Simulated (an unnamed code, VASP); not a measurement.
**One calculation of Ni3O4, two programs**

File INCAR:

```
SYSTEM = Ni3O4
ALGO = Normal
EDIFF = 1E-7
ENCUT = 520
GGA = PS
ISIF = 2
ISMEAR = 0
LASPH = .TRUE.
LCHARG = .FALSE.
LREAL = .FALSE.
LWAVE = .FALSE.
NBANDS = 36
NELM = 80
PREC = Accurate
SIGMA = 0.15
```

Contents of KPOINTS:

```
k-points
0
G
  8 8 14
  0 0 0
```

The input POSCAR:

```
Ni3O4
1.0
    2.9242323582     -3.9238236797      0.0000000000
    2.9242323582      3.9238236797      0.0000000000
    0.0000000000      0.0000000000      2.8472645958
Ni O
3 4
Direct
    0.4995189672      0.0005155720      0.5000000000
    0.0005155720      0.4995189672      0.5000000000
    0.0082106240      0.0082106240      0.0000000000
    0.7725002286      0.7725002286      0.5000000000
    0.1967224634      0.1967224634      0.5000000000
    0.2374291353      0.7631002407      0.0000000000
    0.7631002407      0.2374291353      0.0000000000
```

Input for the unnamed code:

```yaml
crystal:
  lattice:
    - [2.9242323582, -3.9238236797, 0.0]
    - [2.9242323582, 3.9238236797, 0.0]
    - [0.0, 0.0, 2.8472645958]
  atoms:
    - { symbol: Ni, position: [0.4995189672, 0.000515572, 0.5] }
    - { symbol: Ni, position: [0.000515572, 0.4995189672, 0.5] }
    - { symbol: Ni, position: [0.008210624, 0.008210624, 0.0] }
    - { symbol: O, position: [0.7725002286, 0.7725002286, 0.5] }
    - { symbol: O, position: [0.1967224634, 0.1967224634, 0.5] }
    - { symbol: O, position: [0.2374291353, 0.7631002407, 0.0] }
    - { symbol: O, position: [0.7631002407, 0.2374291353, 0.0] }
basis:
  ecutwfc: 420
kpoints:
  mp_grid: { grid: [8, 8, 14] }
hamiltonian:
  xc: pbesol
scf:
  occupations: { method: gaussian, width: 0.15 }
output:
  forces: true
  stress: true
  eigenvalues: true
  write_density: true
  write_potential: true
  elf: true
  volumetric_format: npy
```

Change from the starting cell: mode 20 (577.5 1/cm) frozen in, largest displacement +0.090 Å.

Alike in both runs: task single point; functional PBEsol; k mesh 8 × 8 × 14; occupations gaussian, width 0.15 eV; no spin polarisation.

|  | VASP | unnamed code |
| --- | --- | --- |
| version | VASP 6.6.1 | unnamed code |
| potentials or method | VASP PAW PBE potentials, release 64 (Ni, O) | scalar-relativistic, plane waves, PAW |
| plane-wave cutoff (eV) | 520 | 420 |
| valence electrons in the cell | 54 | 78 |

|  | VASP | unnamed code | unnamed code less VASP |
| --- | --- | --- | --- |
| gap on the k mesh at the Fermi level (eV) | none | none | - |
| pressure (GPa) | 1.5 | 1.2 | -0.33 |
| traceless stress, the component that is largest in VASP (GPa) | 1.98 | 1.93 | -0.050 |
| rms of the force components (eV/Å) | 0.932 | 0.923 | -0.0098 |

VASP's potentials were made for PBE, not for PBEsol. Atom by atom the forces differ by 0.022 eV/Å (rms over components). A gap of «none» marks a metal or a gap that the smearing closes. With one functional, cell and mesh, what is left measures potentials, basis and numerics. VASP's potentials hold 54 valence electrons a cell and the unnamed code's 78, so a difference there can come from the potentials and not from the codes.

How long it took:

|  | unnamed code | VASP |
| --- | --- | --- |
| wall time | 14 s | not given |
| run on | 2 threads | 1 core |
| processor | AMD EPYC 9R45 (Zen 5) | Intel Xeon Platinum 8488C (Sapphire Rapids) |
| launch command | `dft run input.yaml --threads 2 --pin off --max-ram 5120MiB --backend cpu --events-out ev --progress --plain --runs-dir out` | `mpirun -np 1 vasp_std > vasp.out` |

Each time is that of a single run on a shared host, so it is rough. A run may also have computed things that aren't shown. The unnamed code was a development build. These times show the scale of the cost.
